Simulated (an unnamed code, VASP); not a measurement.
# H2Se in VASP and in the unnamed code

The input INCAR:

```
SYSTEM = H2Se
PREC = Accurate
ENCUT = 600
EDIFF = 1E-7
ISMEAR = 0
SIGMA = 0.1
LREAL = .False.
LASPH = .True.
NELM = 100
ALGO = Normal
ISIF = 3
LWAVE = .False.
LCHARG = .False.
GGA = PE
IBRION = 2
NSW = 100
EDIFFG = -0.01
```

Contents of KPOINTS:

```
Automatic mesh
0
Gamma
  6 6 12
  0 0 0
```

Contents of POSCAR:

```
H2Se
1.0
    5.9390670959      0.0000000000      0.0000000000
    0.0000000000      5.9390670959      0.0000000000
    0.0000000000      0.0000000000      2.9177143555
H Se
4 2
Direct
    0.3821647972      0.3821647972      0.0000000000
    0.1178352028      0.8821647972      0.5000000000
    0.6178352028      0.6178352028      0.0000000000
    0.8821647972      0.1178352028      0.5000000000
    0.0000000000      0.0000000000      0.0000000000
    0.5000000000      0.5000000000      0.5000000000
```

Input for the unnamed code:

```yaml
crystal:
  lattice:
    - [5.9390670959, 0.0, 0.0]
    - [0.0, 5.9390670959, 0.0]
    - [0.0, 0.0, 2.9177143555]
  atoms:
    - { symbol: H, position: [0.3821647972, 0.3821647972, 0.0] }
    - { symbol: H, position: [0.1178352028, 0.8821647972, 0.5] }
    - { symbol: H, position: [0.6178352028, 0.6178352028, 0.0] }
    - { symbol: H, position: [0.8821647972, 0.1178352028, 0.5] }
    - { symbol: Se, position: [0.0, 0.0, 0.0] }
    - { symbol: Se, position: [0.5, 0.5, 0.5] }
basis:
  ecutwfc: 420
kpoints:
  mp_grid: { grid: [6, 6, 12] }
hamiltonian:
  xc: pbe
scf:
  occupations: { method: gaussian, width: 0.1 }
output:
  forces: true
  stress: true
  eigenvalues: true
  write_density: true
  write_potential: true
  elf: true
  volumetric_format: npy
relax:
  adjacent_minimum: "off"
  f_tol: 0.01
  max_steps: 80
  cell: { stress_tol: 0.05 }
```

Alike in both runs: task relaxation of cell and atoms; functional PBE; k mesh 6 × 6 × 12; occupations gaussian, width 0.1 eV; no spin polarisation.

```csv
,VASP,unnamed code
version,VASP 6.6.1,unnamed code
potentials or method,"VASP PAW PBE potentials, release 64 (H, Se), cutoff 600 eV","scalar-relativistic, plane waves, PAW"
valence electrons in the cell,16,36
```

VASP gave:

| Quantity | Value |
| --- | --- |
| gap on the k mesh at the Fermi level, each at its own relaxed structure (eV) | none |
| relaxed volume (Å³/atom) | 13.99 |
| relaxed cell length with the largest relative difference (Å) | 5.272 |

Task: Which values does the unnamed code return?

Result: gap on the k mesh at the Fermi level, each at its own relaxed structure (eV): none; relaxed volume (Å³/atom): 14.13; relaxed cell length with the largest relative difference (Å): 5.299.

A gap of «none» marks a metal or a gap that the smearing closes. VASP's potentials hold 16 valence electrons a cell and the unnamed code's 36, so a difference there can come from the potentials and not from the codes.

Noted on VASP's run: the volume moved by over 15 %.

How long it took:

|  | VASP | unnamed code |
| --- | --- | --- |
| wall time | not given | 52 s |
| run on | 1 core | 1 thread |
| processor | Intel Xeon Platinum 8488C (Sapphire Rapids) | AMD EPYC 9R45 (Zen 5) |
| launch command | `mpirun -np 1 vasp_std > vasp.out` | `dft run input.yaml --threads 1 --pin off --max-ram 2560MiB --backend cpu --events-out ev --progress --plain --runs-dir out` |

Each time is that of a single run on a shared host, so it is rough. The unnamed code's time covers its whole relaxation, of 14 steps. The unnamed code was a development build. These times show the scale of the cost.
